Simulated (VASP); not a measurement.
# TiNb3 (Pm-3m) in VASP: single point with PBE

Aim: the single point of TiNb3 with PBE.

Program: VASP 6.6.1. These are calculated values, not measurements. Logs are shortened: lines on timing, memory, paths and dates and some standing lists are left out, and cuts for length are marked.

### 1 The cell of the first run

The structure is cubic, space group Pm-3m (No. 221). Conventional cell: a = 4.179 Å, b = 4.179 Å, c = 4.179 Å, α = 90.00°, β = 90.00°, γ = 90.00°. Ti (site symmetry m-3m) has 12 Nb at 2.95 Å within 3.9 Å. Within 3.9 Å of Nb (site symmetry 4/mmm) lie 4 Ti at 2.95 Å and 8 Nb at 2.95 Å.

### 2 Single point, PBE

File INCAR:

```
SYSTEM = TiNb3
PREC = Accurate ; ENCUT = 590
EDIFF = 1E-6 ; ISMEAR = 0
SIGMA = 0.1 ; LREAL = .FALSE.
LASPH = .TRUE. ; NELM = 300
ALGO = All ; ISIF = 2
LWAVE = .FALSE. ; LCHARG = .FALSE.
GGA = PE ; NBANDS = 34
GGA_COMPAT = .FALSE. ; ISEARCH = 1
KPAR = 4
```

File KPOINTS:

```
Automatic mesh
0
G
  4 4 4
  0 0 0
```

File POSCAR:

```
TiNb3
1.0
    4.1787183383      0.0000000000      0.0000000000
    0.0000000000      4.1787183383      0.0000000000
    0.0000000000      0.0000000000      4.1787183383
Ti Nb
1 3
Direct
    0.0000000000      0.0000000000      0.0000000000
    0.0000000000      0.5000000000      0.5000000000
    0.5000000000      0.0000000000      0.5000000000
    0.5000000000      0.5000000000      0.0000000000
```

Potentials or basis: VASP PAW PBE potentials, release 64 (Ti_sv, Nb_sv).

The run is started by

```
> cat potpaw_PBE.64/Ti_sv/POTCAR potpaw_PBE.64/Nb_sv/POTCAR > POTCAR
> mpirun -np 4 vasp_std > vasp.out
```

OUTCAR:

```text
SYSTEM = TiNb3
   PREC = Accurate
   ENCUT = 590
   EDIFF = 1E-6
   ISMEAR = 0
   LREAL = .FALSE.
   LASPH = .TRUE.
   NELM = 300
   ISIF = 2
   GGA = PE

 ion  position               nearest neighbor table
   1  0.000  0.000  0.000-   2 2.95   3 2.95   4 2.95   2 2.95   3 2.95   2 2.95   4 2.95   2 2.95
                             3 2.95   4 2.95   3 2.95   4 2.95
   2  0.000  0.500  0.500-   1 2.95   3 2.95   4 2.95   1 2.95   4 2.95   1 2.95   3 2.95   1 2.95
                             3 2.95   4 2.95   4 2.95   3 2.95
   3  0.500  0.000  0.500-   1 2.95   2 2.95   4 2.95   1 2.95   4 2.95   2 2.95   4 2.95   4 2.95
                             1 2.95   2 2.95   1 2.95   2 2.95
   4  0.500  0.500  0.000-   1 2.95   2 2.95   3 2.95   2 2.95   3 2.95   1 2.95   3 2.95   3 2.95
                             1 2.95   2 2.95   2 2.95   1 2.95

  LATTYP: Found a simple cubic cell.
 ALAT       =     4.1787183383

  Lattice vectors:

 A1 = (   4.1787183383,   0.0000000000,   0.0000000000)
 A2 = (   0.0000000000,   4.1787183383,   0.0000000000)
 A3 = (   0.0000000000,   0.0000000000,   4.1787183383)

Analysis of symmetry for initial positions (statically):
=====================================================================
 Subroutine PRICEL returns:
 Original cell was already a primitive cell.

 Routine SETGRP: Setting up the symmetry group for a
 simple cubic supercell.

 Subroutine GETGRP returns: Found 48 space group operations
 (whereof 48 operations were pure point group operations)
 out of a pool of 48 trial point group operations.

The static configuration has the point symmetry O_h .

Analysis of symmetry for dynamics (positions and initial velocities):
=====================================================================
 Subroutine PRICEL returns:
 Original cell was already a primitive cell.

 Routine SETGRP: Setting up the symmetry group for a
 simple cubic supercell.

 Subroutine GETGRP returns: Found 48 space group operations
 (whereof 48 operations were pure point group operations)
 out of a pool of 48 trial point group operations.

The dynamic configuration has the point symmetry O_h .

 Subroutine INISYM returns: Found 48 space group operations
 (whereof 48 operations are pure point group operations),
 and found     1 'primitive' translations

----------------------------------------------------------------------------------------

                                     Primitive cell

  volume of cell :      72.9675

  direct lattice vectors                    reciprocal lattice vectors
     4.178718338  0.000000000  0.000000000     0.239307826  0.000000000  0.000000000
     0.000000000  4.178718338  0.000000000     0.000000000  0.239307826  0.000000000
     0.000000000  0.000000000  4.178718338     0.000000000  0.000000000  0.239307826

  length of vectors
     4.178718338  4.178718338  4.178718338     0.239307826  0.239307826  0.239307826

  position of ions in fractional coordinates (direct lattice)
     0.000000000  0.000000000  0.000000000
     0.000000000  0.500000000  0.500000000
     0.500000000  0.000000000  0.500000000
     0.500000000  0.500000000  0.000000000

  ion indices of the primitive-cell ions
   primitive index   ion index
                 1           1
                 2           2
                 3           3
                 4           4

----------------------------------------------------------------------------------------

 KPOINTS: Automatic mesh

Automatic generation of k-mesh.
 Grid dimensions read from file:
 generate k-points for:    4    4    4

 Generating k-lattice:

  Cartesian coordinates                     Fractional coordinates (reciprocal lattice)
     0.059826956  0.000000000  0.000000000     0.250000000  0.000000000  0.000000000
     0.000000000  0.059826956  0.000000000     0.000000000  0.250000000  0.000000000
     0.000000000  0.000000000  0.059826956     0.000000000  0.000000000  0.250000000

  Length of vectors
     0.059826956  0.059826956  0.059826956

  Shift w.r.t. Gamma in fractional coordinates (k-lattice)
     0.000000000  0.000000000  0.000000000

 Subroutine IBZKPT returns following result:
 ===========================================

 Found     10 irreducible k-points:

 Following reciprocal coordinates:
            Coordinates               Weight
  0.000000  0.000000  0.000000      1.000000
  0.250000  0.000000  0.000000      6.000000
  0.500000  0.000000  0.000000      3.000000
  0.250000  0.250000  0.000000     12.000000
  0.500000  0.250000  0.000000     12.000000
  0.500000  0.500000  0.000000      3.000000
  0.250000  0.250000  0.250000      8.000000
  0.500000  0.250000  0.250000     12.000000
  0.500000  0.500000  0.250000      6.000000
  0.500000  0.500000  0.500000      1.000000
   k-points           NKPTS =     10   k-points in BZ     NKDIM =     10   number of bands    NBANDS=     34
   number of dos      NEDOS =    301   number of ions     NIONS =      4
   total plane-waves  NPLWV =  46656
   dimension x,y,z NGX =    36 NGY =   36 NGZ =   36
   dimension x,y,z NGXF=    72 NGYF=   72 NGZF=   72
   ions per type =               1   3
   NGX,Y,Z   is equivalent  to a cutoff of  14.32, 14.32, 14.32 a.u.
   NGXF,Y,Z  is equivalent  to a cutoff of  28.64, 28.64, 28.64 a.u.
 SYSTEM =  TiNb3
   PREC   = accura    normal or accurate (medium, high low for compatibility)
   ISTART =      0    job   : 0-new  1-cont  2-samecut
   ICHARG =      2    charge: 1-file 2-atom 10-const
   ISPIN  =      1    spin polarized calculation?
   LNONCOLLINEAR =      F non collinear calculations
   LSORBIT =      F    spin-orbit coupling
   LASPH  =      T    aspherical Exc in radial PAW
   ENCUT  =  590.0 eV  43.36 Ry    6.59 a.u.   8.28  8.28  8.28*2*pi/ulx,y,z
   NELM   =    300;   NELMIN=  2; NELMDL= -5     # of ELM steps
   EDIFF  = 0.1E-05   stopping-criterion for ELM
   LREAL  =      F    real-space projection
   EDIFFG = 0.1E-04   stopping-criterion for IOM
   NSW    =      0    number of steps for IOM
   IBRION =     -1    ionic relax: 0-MD 1-quasi-New 2-CG
   NFREE  =      0    steps in history (QN), initial steepest desc. (CG)
   ISIF   =      2    stress and relaxation
   ISYM   =      2    0-nonsym 1-usesym 2-fastsym
   POTIM  = 0.5000    time-step for ionic-motion
   TEBEG  =    0.0;   TEEND  =   0.0 temperature during run
   PSTRESS=    0.0 pullay stress
   NELECT =      51.0000    total number of electrons
   NUPDOWN=      -1.0000    fix difference up-down
   EMIN   =  10.00;   EMAX   =-10.00  energy-range for DOS
   EFERMI =   0.00;   METHOD = LEGACY
   ISMEAR =     0;   SIGMA  =   0.10  broadening in eV -4-tet -1-fermi 0-gaus
   EFERMI_NEDOS =   21; number of points for ismear=-14 and -15
   IALGO  =     58    algorithm
   IMIX   =      4    mixing-type and parameters
     AMIX     =   0.40;   BMIX     =  1.00
     AMIX_MAG =   1.60;   BMIX_MAG =  1.00
  volume/ion in A,a.u.               =      18.24       123.10
  Fermi-wavevector in a.u.,A,eV,Ry     =   1.452853  2.745495 28.718946  2.110783
  Thomas-Fermi vector in A             =   2.570187
   LORBIT       =      0    0 simple, 1 ext, 2 COOP (PROOUT), +10 PAW based schemes
   GGA     = PE    functional components
   LHFCALC =     F    Hartree Fock is set to
   AEXX    =    0.0000 exact exchange contribution
   IVDW    =     0    specifies the selected vdW correction
   LEPSILON=     F    determine dielectric tensor
   LRPA    =     F    only Hartree local field effects (RPA)
 non-spin polarized calculation
 Gauss-broadening in eV      SIGMA  =   0.10
  energy-cutoff  :      590.00
  volume of cell :       72.97
 maximum number of plane-waves:      2392
 NGX is ok and might be reduce to    36

 number of electron      51.0000002 magnetization

 Free energy of the ion-electron system (eV)
  ---------------------------------------------------
  ext. energy  EPLUGINS =         0.00000000
  ---------------------------------------------------
  free energy    TOTEN  =       -37.51203186 eV

  energy without entropy =      -37.46607200  energy(sigma->0) =      -37.48905193

 E-fermi :  10.5049     XC(G=0): -12.1527

 val. band max:       10.4945042832   @ k =   0.5000   0.2500   0.0000
 cond. band min:      10.5929384301   @ k =   0.5000   0.2500   0.2500
 fundamental gap:      0.0984341469
 Fermi energy:        10.5048908672

 k-point     1 :       0.0000    0.0000    0.0000
  band No.  band energies     occupation
      1     -46.3723      2.00000
      2     -44.1930      2.00000
      3     -43.9805      2.00000
      4     -43.9805      2.00000
      5     -22.6529      2.00000
      6     -22.6529      2.00000
[... 26 lines left out ...]
     33      14.7076      0.00000
     34      14.7335      0.00000

 k-point     2 :       0.2500    0.0000    0.0000
  band No.  band energies     occupation
      1     -46.3712      2.00000
      2     -44.1671      2.00000
      3     -44.0081      2.00000
      4     -43.9802      2.00000
      5     -22.6442      2.00000
      6     -22.6442      2.00000
[... 26 lines left out ...]
     33      13.9656      0.00000
     34      14.1472      0.00000

 k-point     3 :       0.5000    0.0000    0.0000
  band No.  band energies     occupation
      1     -46.3701      2.00000
      2     -44.1251      2.00000
      3     -44.0516      2.00000
      4     -43.9798      2.00000
      5     -22.6355      2.00000
      6     -22.6355      2.00000
[... 26 lines left out ...]
     33      12.4665      0.00000
     34      12.5690      0.00000
[... 186 lines left out ...]
 k-point     9 :       0.5000    0.5000    0.2500
  band No.  band energies     occupation
      1     -46.3687      2.00000
      2     -44.0516      2.00000
      3     -44.0516      2.00000
      4     -44.0516      2.00000
      5     -22.6638      2.00000
      6     -22.6638      2.00000
[... 26 lines left out ...]
     33      13.8653      0.00000
     34      13.9650      0.00000

 k-point    10 :       0.5000    0.5000    0.5000
  band No.  band energies     occupation
      1     -46.3685      2.00000
      2     -44.0511      2.00000
      3     -44.0511      2.00000
      4     -44.0511      2.00000
      5     -22.6780      2.00000
      6     -22.6780      2.00000
[... 26 lines left out ...]
     33      14.4371      0.00000
     34      14.4551      0.00000

------------------------ aborting loop because EDIFF is reached ----------------------------------------

  FORCE on cell =-STRESS in cart. coord.  units (eV):
  Direction    XX          YY          ZZ          XY          YZ          ZX
  --------------------------------------------------------------------------------------
  -------------------------------------------------------------------------------------
  Total       -0.0441625     -0.0441625     -0.0441625     -0.0000000     -0.0000000     -0.0000000
  in kB       -0.9696937     -0.9696937     -0.9696937     -0.0000000     -0.0000000     -0.0000000
  external PRESSURE =      -0.9696937 kB  Pullay stress =       0.0000000 kB

 VOLUME and BASIS-vectors are now :
 -----------------------------------------------------------------------------
  energy-cutoff  :      590.00
  volume of cell :       72.97
      direct lattice vectors                 reciprocal lattice vectors
     4.178718338  0.000000000  0.000000000     0.239307826  0.000000000  0.000000000
     0.000000000  4.178718338  0.000000000     0.000000000  0.239307826  0.000000000
     0.000000000  0.000000000  4.178718338     0.000000000  0.000000000  0.239307826

 POSITION                                       TOTAL-FORCE (eV/Angst)
 -----------------------------------------------------------------------------------
      0.00000      0.00000      0.00000         0.000000      0.000000      0.000000
      0.00000      2.08936      2.08936         0.000000      0.000000      0.000000
      2.08936      0.00000      2.08936         0.000000      0.000000      0.000000
      2.08936      2.08936      0.00000         0.000000      0.000000      0.000000
 -----------------------------------------------------------------------------------
    total drift:                                0.000000      0.000000      0.000000

  FREE ENERGIE OF THE ION-ELECTRON SYSTEM (eV)
  ---------------------------------------------------
  free  energy   TOTEN  =       -37.5120318569 eV

  energy  without entropy=      -37.4660675256  energy(sigma->0) =      -37.48904969
```

Run time: 62 s. Hardware: 4 MPI ranks of Intel Xeon Platinum 8375C at 2.90GHz (Ice Lake), shared host; peak memory 0.22 GiB.

What came out:

```yaml
Free_energy: -37.5120 eV
Pressure: -0.1 GPa
Band_gap_on_the_k_mesh: zero (an odd number of electrons rules out a gap without spin polarisation)
```

Levels at points of the mesh, in eV from the Fermi level:
| k point | band 21 | band 22 | band 23 | band 24 | band 25 | band 26 | band 27 | band 28 | band 29 | band 30 |
| --- | --- | --- | --- | --- | --- | --- | --- | --- | --- | --- |
| (0.00, 0.00, 0.00) | -3.05 | -3.05 | -3.05 | 0.28 | 0.28 | 0.28 | 2.51 | 2.51 | 3.35 | 3.35 |
| (0.50, 0.00, 0.00) | -1.98 | -1.36 | -1.28 | -1.28 | -0.75 | -0.75 | 0.68 | 0.76 | 1.77 | 1.78 |
| (0.50, 0.50, 0.00) | -1.47 | -1.17 | -1.05 | -1.05 | -0.80 | -0.80 | -0.78 | -0.39 | 1.34 | 1.36 |
| (0.50, 0.50, 0.50) | -0.06 | -0.06 | -0.06 | 0.09 | 0.09 | 0.09 | 0.31 | 0.31 | 1.05 | 1.05 |

Caveat: the k points lie up to 0.38 Å⁻¹ apart, too coarse for converged energies and pressures of a metal.

The gap in the log of VASP goes by the Fermi energy; the results here count the filled bands.